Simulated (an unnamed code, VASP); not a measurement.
**In in VASP and in the unnamed code**

File INCAR:

```
PREC = Accurate ; ENCUT = 520
EDIFF = 1E-6 ; ISMEAR = -1
SIGMA = 0.1 ; LREAL = F
LASPH = T ; NELM = 80
ALGO = Normal ; ISIF = 2
LWAVE = F ; LCHARG = F
GGA = PE ; NBANDS = 20
```

The input KPOINTS:

```
regular mesh
0
Gamma
  13 13 13
```

POSCAR

```
In
1.0
    0.0000000000      3.4081292419      3.4081292419
    3.4081292419      0.0000000000      3.4081292419
    3.4081292419      3.4081292419      0.0000000000
In
2
Direct
    0.1250000000      0.1250000000      0.1250000000
    0.8750000000      0.8750000000      0.8750000000
```

Input for the unnamed code:

```yaml
crystal:
  lattice:
    - [0.0, 3.4081292419, 3.4081292419]
    - [3.4081292419, 0.0, 3.4081292419]
    - [3.4081292419, 3.4081292419, 0.0]
  atoms:
    - { symbol: In, position: [0.125, 0.125, 0.125] }
    - { symbol: In, position: [0.875, 0.875, 0.875] }
hamiltonian:
  xc: pbe
  pseudopotentials:
    kind: paw
    paw:
      In: "pseudopotentials/In.paw"
basis:
  ecutwfc: 420
  fft_grid_basis: typed
kpoints:
  mp_grid: { grid: [13, 13, 13], shift: [0, 0, 0] }
magnetization:
  spin_polarized: false
scf:
  occupations: { method: fermi_dirac, width: 0.1 }
output:
  stress: true
```

Alike in both runs: task single point; functional PBE; k mesh 13 × 13 × 13; occupations fermi-dirac, width 0.1 eV; no spin polarisation.

|  | VASP | unnamed code |
| --- | --- | --- |
| version | VASP 6.6.1 | unnamed code |
| potentials or method | VASP PAW PBE potentials, release 64 (In_d) | plane waves (420 eV) with PAW, scalar-relativistic |
| plane-wave cutoff (eV) | 520 | 420 |
| valence electrons in the cell | 26 | 26 |

|  | VASP | unnamed code | unnamed code less VASP |
| --- | --- | --- | --- |
| pressure (GPa) | -0.7 | -0.6 | +0.02 |
